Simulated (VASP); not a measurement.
# In2O3 (R-3c) in VASP: single point with LDA

Aim: the single point of In2O3 with LDA.

Program: VASP 6.6.1. These are calculated values, not measurements. Logs are shortened: lines on timing, memory, paths and dates and some standing lists are left out, and cuts for length are marked.

### Step 1. The cell of the first run

It takes space group R-3c (No. 167, trigonal). The conventional cell has a = 5.462 Å, b = 5.462 Å, c = 14.372 Å, α = 90.00°, β = 90.00°, γ = 120.00°. In (site symmetry 3) has 6 O at 2.11 to 2.24 Å within 2.8 Å. Within 3.1 Å of O (site symmetry 2) lie 4 In at 2.11 to 2.24 Å and 8 O at 2.80 to 3.08 Å.

### Step 2. Single point, LDA

INCAR

```
SYSTEM = In2O3
ALGO = Normal ; EDIFF = 1E-6
ENCUT = 520 ; ISIF = 2
ISMEAR = 0 ; ISYM = 0
KPAR = 2 ; LASPH = .True.
LCHARG = .False. ; LREAL = Auto
LWAVE = .False. ; NBANDS = 104
NELM = 80 ; PREC = Accurate
SIGMA = 0.05
```

KPOINTS

```
k-points
0
Gamma
  6 6 3
  0 0 0
```

POSCAR

```
In2O3
1.0
   -5.4617852589      0.0000000000      0.0000000000
   -2.7308926294     -4.7300447842      0.0000000000
   -2.7308926294     -1.5766815947      9.5814325214
In O
8 12
Direct
    0.3211610811      0.3211610811      0.0365167567
    0.8211610811      0.8211610811      0.5365167567
    0.4288389189      0.4288389189      0.7134832433
    0.9288389189      0.9288389189      0.2134832433
    0.1788389189      0.1788389189      0.4634832433
    0.6788389189      0.6788389189      0.9634832433
    0.0711610811      0.0711610811      0.7865167567
    0.5711610811      0.5711610811      0.2865167567
    0.5794672563      0.8750000000      0.3750000000
    0.0794672563      0.3750000000      0.8750000000
    0.1705327437      0.5794672563      0.3750000000
    0.6705327437      0.0794672563      0.8750000000
    0.8750000000      0.1705327437      0.3750000000
    0.3750000000      0.6705327437      0.8750000000
    0.9205327437      0.6250000000      0.1250000000
    0.4205327437      0.1250000000      0.6250000000
    0.3294672563      0.9205327437      0.1250000000
    0.8294672563      0.4205327437      0.6250000000
    0.6250000000      0.3294672563      0.1250000000
    0.1250000000      0.8294672563      0.6250000000
```

Potentials or basis: VASP PAW LDA potentials, release 64 (In_d, O).

The run is started by

```
> cat potpaw_LDA.64/In_d/POTCAR potpaw_LDA.64/O/POTCAR > POTCAR
> mpirun -np 2 vasp_std > vasp.out
```

OUTCAR:

```text
SYSTEM = In2O3
   EDIFF = 1E-6
   ENCUT = 520
   ISIF = 2
   ISMEAR = 0
   ISYM = 0
   LASPH = .True.
   LREAL = Auto
   NELM = 80
   PREC = Accurate

 ion  position               nearest neighbor table
   1  0.321  0.321  0.037-  17 2.11  19 2.11  15 2.11  14 2.24  10 2.24  12 2.24   3 3.10   6 3.23
                             6 3.23   6 3.23   4 3.58   4 3.58   4 3.58   7 3.96   8 3.96   8 3.96
   2  0.821  0.821  0.537-  18 2.11  20 2.11  16 2.11  13 2.24   9 2.24  11 2.24   4 3.10   5 3.23
                             5 3.23   5 3.23   3 3.58   3 3.58   3 3.58   7 3.96   8 3.96   7 3.96
   3  0.429  0.429  0.713-  16 2.11  20 2.11  18 2.11  14 2.24  12 2.24  10 2.24   1 3.10   7 3.23
                             7 3.23   7 3.23   2 3.58   2 3.58   2 3.58   6 3.96   5 3.96   6 3.96
   4  0.929  0.929  0.213-  15 2.11  19 2.11  17 2.11  13 2.24  11 2.24   9 2.24   2 3.10   8 3.23
                             8 3.23   8 3.23   1 3.58   1 3.58   1 3.58   6 3.96   5 3.96   5 3.96
   5  0.179  0.179  0.463-  11 2.11  13 2.11   9 2.11  20 2.24  16 2.24  18 2.24   7 3.10   2 3.23
                             2 3.23   2 3.23   8 3.58   8 3.58   8 3.58   3 3.96   4 3.96   4 3.96
   6  0.679  0.679  0.963-  12 2.11  14 2.11  10 2.11  19 2.24  15 2.24  17 2.24   8 3.10   1 3.23
                             1 3.23   1 3.23   7 3.58   7 3.58   7 3.58   3 3.96   4 3.96   3 3.96
   7  0.071  0.071  0.787-  10 2.11  14 2.11  12 2.11  20 2.24  18 2.24  16 2.24   5 3.10   3 3.23
                             3 3.23   3 3.23   6 3.58   6 3.58   6 3.58   2 3.96   1 3.96   2 3.96
   8  0.571  0.571  0.287-   9 2.11  13 2.11  11 2.11  19 2.24  17 2.24  15 2.24   6 3.10   4 3.23
                             4 3.23   4 3.23   5 3.58   5 3.58   5 3.58   2 3.96   1 3.96   1 3.96
   9  0.579  0.875  0.375-   8 2.11   5 2.11   2 2.24   4 2.24
  10  0.079  0.375  0.875-   7 2.11   6 2.11   1 2.24   3 2.24
  11  0.171  0.579  0.375-   5 2.11   8 2.11   2 2.24   4 2.24
  12  0.671  0.079  0.875-   6 2.11   7 2.11   1 2.24   3 2.24
  13  0.875  0.171  0.375-   5 2.11   8 2.11   4 2.24   2 2.24
  14  0.375  0.671  0.875-   6 2.11   7 2.11   3 2.24   1 2.24
  15  0.921  0.625  0.125-   4 2.11   1 2.11   6 2.24   8 2.24
  16  0.421  0.125  0.625-   3 2.11   2 2.11   5 2.24   7 2.24
  17  0.329  0.921  0.125-   1 2.11   4 2.11   6 2.24   8 2.24
  18  0.829  0.421  0.625-   2 2.11   3 2.11   5 2.24   7 2.24
  19  0.625  0.329  0.125-   1 2.11   4 2.11   8 2.24   6 2.24
  20  0.125  0.829  0.625-   2 2.11   3 2.11   7 2.24   5 2.24

IMPORTANT INFORMATION: All symmetrisations will be switched off!
NOSYMM: (Re-)initialisation of all symmetry stuff for point group C_1.

----------------------------------------------------------------------------------------

                                     Primitive cell

  volume of cell :     247.5314

  direct lattice vectors                    reciprocal lattice vectors
    -5.461785259  0.000000000  0.000000000    -0.183090318  0.105707244 -0.034789509
    -2.730892629 -4.730044784  0.000000000     0.000000000 -0.211414489 -0.034789509
    -2.730892629 -1.576681595  9.581432521     0.000000000  0.000000000  0.104368527

[... 160 lines left out ...]
     AMIX     =   0.40;   BMIX     =  1.00
     AMIX_MAG =   1.60;   BMIX_MAG =  1.00
  volume/ion in A,a.u.               =      12.38        83.52
  Fermi-wavevector in a.u.,A,eV,Ry     =   1.461175  2.761221 29.048885  2.135033
  Thomas-Fermi vector in A             =   2.577538
   LORBIT       =      0    0 simple, 1 ext, 2 COOP (PROOUT), +10 PAW based schemes
   GGA     = CA    functional components
   LHFCALC =     F    Hartree Fock is set to
   AEXX    =    0.0000 exact exchange contribution
   IVDW    =     0    specifies the selected vdW correction
   LEPSILON=     F    determine dielectric tensor
   LRPA    =     F    only Hartree local field effects (RPA)
 non-spin polarized calculation
 Gauss-broadening in eV      SIGMA  =   0.05
  energy-cutoff  :      520.00
  volume of cell :      247.53
 maximum number of plane-waves:      6688
 NGX is ok and might be reduce to    42

 number of electron     176.0000039 magnetization

 Free energy of the ion-electron system (eV)
  ---------------------------------------------------
  ext. energy  EPLUGINS =         0.00000000
  ---------------------------------------------------
  free energy    TOTEN  =      -127.34189983 eV

  energy without entropy =     -127.34189983  energy(sigma->0) =     -127.34189983

 E-fermi :   5.7879     XC(G=0): -11.8572

 val. band max:        5.5444583886   @ k =   0.0000   0.3333   0.3333
 cond. band min:       6.8566256239   @ k =   0.0000   0.0000   0.0000
 fundamental gap:      1.3121672353
 Fermi energy:         5.7879164899

 k-point     1 :       0.0000    0.0000    0.0000
  band No.  band energies     occupation
      1     -12.0154      2.00000
      2     -11.3999      2.00000
      3     -11.3999      2.00000
      4     -11.0363      2.00000
      5     -11.0363      2.00000
      6     -10.9177      2.00000
[... 2461 lines left out ...]
     99      13.4820      0.00000
    100      13.9888      0.00000

 [... further k-points ...]

 [bands above 100 left out]

------------------------ aborting loop because EDIFF is reached ----------------------------------------

  FORCE on cell =-STRESS in cart. coord.  units (eV):
  Direction    XX          YY          ZZ          XY          YZ          ZX
  --------------------------------------------------------------------------------------
  -------------------------------------------------------------------------------------
  Total        1.1427559      1.1772425      0.9257165     -0.0168119     -0.0225968     -0.0368583
  in kB        7.3966272      7.6198461      5.9918134     -0.1088170     -0.1462607     -0.2385700
  external PRESSURE =       7.0027623 kB  Pullay stress =       0.0000000 kB

 VOLUME and BASIS-vectors are now :
 -----------------------------------------------------------------------------
  energy-cutoff  :      520.00
  volume of cell :      247.53
      direct lattice vectors                 reciprocal lattice vectors
    -5.461785259  0.000000000  0.000000000    -0.183090318  0.105707244 -0.034789509
    -2.730892629 -4.730044784  0.000000000     0.000000000 -0.211414489 -0.034789509
    -2.730892629 -1.576681595  9.581432521     0.000000000  0.000000000  0.104368527

 POSITION                                       TOTAL-FORCE (eV/Angst)
 -----------------------------------------------------------------------------------
     -2.73089     -1.57668      0.34988        -0.002161      0.000927     -0.013883
     -8.19268     -4.73004      5.14060        -0.002162      0.000914     -0.013842
     -5.46179     -3.15336      6.83619        -0.005684     -0.003453     -0.000738
     -8.19268     -4.73004      2.04548        -0.005687     -0.003468     -0.000726
     -2.73089     -1.57668      4.44083         0.002163     -0.000921      0.013882
     -8.19268     -4.73004      9.23155         0.002157     -0.000924      0.013836
[... 12 lines left out ...]
     -4.65472     -1.75548      1.19768        -0.002574     -0.003883      0.000790
     -4.65472     -4.90884      5.98840        -0.002582     -0.003873      0.000783
 -----------------------------------------------------------------------------------
    total drift:                               -0.000001     -0.000003     -0.000006

  FREE ENERGIE OF THE ION-ELECTRON SYSTEM (eV)
  ---------------------------------------------------
  free  energy   TOTEN  =      -127.3418998275 eV

  energy  without entropy=     -127.3418998275  energy(sigma->0) =     -127.34189983
```

stdout:

```text
POSCAR found type information on POSCAR InO
 POSCAR found :  2 types and      20 ions
 scaLAPACK will be used
 LDA part: xc-table for (Slater(with rela. corr.)+CA(PZ))
 , standard interpolation
 -----------------------------------------------------------------------------
|                                                                             |
|           W    W    AA    RRRRR   N    N  II  N    N   GGGG   !!!           |
|           W    W   A  A   R    R  NN   N  II  NN   N  G    G  !!!           |
|           W    W  A    A  R    R  N N  N  II  N N  N  G       !!!           |
|           W WW W  AAAAAA  RRRRR   N  N N  II  N  N N  G  GGG   !            |
|           WW  WW  A    A  R   R   N   NN  II  N   NN  G    G                |
|           W    W  A    A  R    R  N    N  II  N    N   GGGG   !!!           |
|                                                                             |
|     Your reciprocal lattice and k-lattice belong to different lattice       |
|     classes:                                                                |
|                                                                             |
|        The reciprocal lattice is rhombohedral (trigonal),                   |
|        whereas your k-lattice is base-centered monoclinic.                  |
|                                                                             |
|     Results are often still useful ...                                      |
|                                                                             |
 -----------------------------------------------------------------------------

 POSCAR, INCAR and KPOINTS ok, starting setup
 FFT: planning ... GRIDC
 FFT: planning ... GRID_SOFT
 FFT: planning ... GRID
 WAVECAR not read
 entering main loop
```

Wall time 31 min (2 MPI ranks of Intel Xeon Platinum 8488C (Sapphire Rapids), shared host); peak memory 0.87 GiB.

What came out:

```yaml
Free_energy: -127.3419 eV
Pressure: 0.7 GPa
Largest_force: 0.014 eV/Å
Band_gap_on_the_k_mesh: 1.31 eV
```

Forces in eV/Å, atoms in the order of the input:
```
In  -0.002  0.001 -0.014
In  -0.002  0.001 -0.014
In  -0.006 -0.003 -0.001
In  -0.006 -0.003 -0.001
In   0.002 -0.001  0.014
In   0.002 -0.001  0.014
In   0.006  0.003  0.001
In   0.006  0.003  0.001
O   -0.006 -0.001  0.000
O   -0.006 -0.001  0.000
O    0.003 -0.002  0.001
O    0.003 -0.002  0.001
O    0.003  0.004 -0.001
O    0.003  0.004 -0.001
O    0.006  0.001  0.000
O    0.006  0.001  0.000
O   -0.003  0.002 -0.001
O   -0.003  0.002 -0.001
O   -0.003 -0.004  0.001
O   -0.003 -0.004  0.001
```

Stress tensor (GPa, compression positive):
```
 0.74 -0.01 -0.02
-0.01  0.76 -0.01
-0.02 -0.01  0.60
```

Caveat: spin-orbit coupling is left out, which moves the levels of the heavy elements.
